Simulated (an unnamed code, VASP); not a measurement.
**In in VASP and in the unnamed code**

```
In
1.0
     3.44753    0.00000    0.00000
    -1.72377    2.98565    0.00000
     0.00000    0.00000   11.19762
In
4
Direct
  0.00000 0.00000 0.00000
  0.00000 0.00000 0.50000
  0.33333 0.66667 0.25000
  0.66667 0.33333 0.75000
```

Alike in both runs: functional RPBE; k mesh 11 × 11 × 3; occupations fermi-dirac, width 0.1 eV; no spin polarisation.

The unnamed code relaxed the structure, and its values are those at the end. VASP's run is a single point on that final structure, the one shown.

```csv
,VASP,unnamed code
version,VASP 6.6.1,unnamed code
potentials or method,"VASP PAW PBE potentials, release 64 (In_d)","plane waves (420 eV) with PAW, scalar-relativistic"
plane-wave cutoff (eV),520,420
valence electrons in the cell,52,52
```

```csv
,VASP,unnamed code,unnamed code less VASP
pressure (GPa),0.0,0.0,+0.03
```

VASP's potentials were made for PBE, not for RPBE. The functional is the same, so the differences come from potentials, cutoffs and numerics.

How long it took:

- unnamed code: 11 s of wall time on 2 threads of an Arm Neoverse V1.

Each time is that of a single run on a host shared with other jobs, which can slow it. The unnamed code's time covers its whole relaxation, of 4 steps. The unnamed code was a development build.
